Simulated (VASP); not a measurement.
Nb:

```xyz
1
Lattice="-1.6350 1.6350 1.6350 1.6350 -1.6350 1.6350 1.6350 1.6350 -1.6350" Properties=species:S:1:pos:R:3 pbc="T T T"
Nb    0.0000    0.0000    0.0000
```

```yaml
Program: VASP 6.6.1
Task: relaxation of cell and atoms
Functional: PBE
Potentials_or_basis: VASP PAW PBE potentials, release 64 (Nb_sv)
Cutoff: 500 eV
k_mesh: 18 × 18 × 18
Occupations: gaussian, width 0.1 eV
Spin: no spin polarisation
```

At the start: pressure 6.4 GPa; volume 17.48 Å³/atom.

Problem. How do energy, volume and symmetry change on relaxing?

Solution. Over 4 steps the energy falls by 12.1 meV/atom and the volume is 18.11 Å³/atom (+3.6 %); space group Im-3m (No. 229, to 0.1 Å) before and after.

Step by step:
```tsv
step	energy change (eV)	largest force (eV/Å)	pressure (GPa)	volume (Å³)
1	0.0000	0.0000	6.36	17.48
2	0.0259	0.0000	-9.73	19.30
3	-0.0121	0.0000	-0.11	18.12
4	-0.0121	0.0000	0.01	18.11
```

Final structure:
```xyz
1
Lattice="-1.6542 1.6542 1.6542 1.6542 -1.6542 1.6542 1.6542 1.6542 -1.6542" Properties=species:S:1:pos:R:3 pbc="T T T"
Nb    0.0000    0.0000    0.0000
```

The PBE cell relaxation behind this took 76 s (wall time) on one MPI rank of Intel Xeon (Emerald Rapids). Command: `mpirun -np 1 vasp_std > vasp.out`. The host was shared with other jobs, which can slow a run.
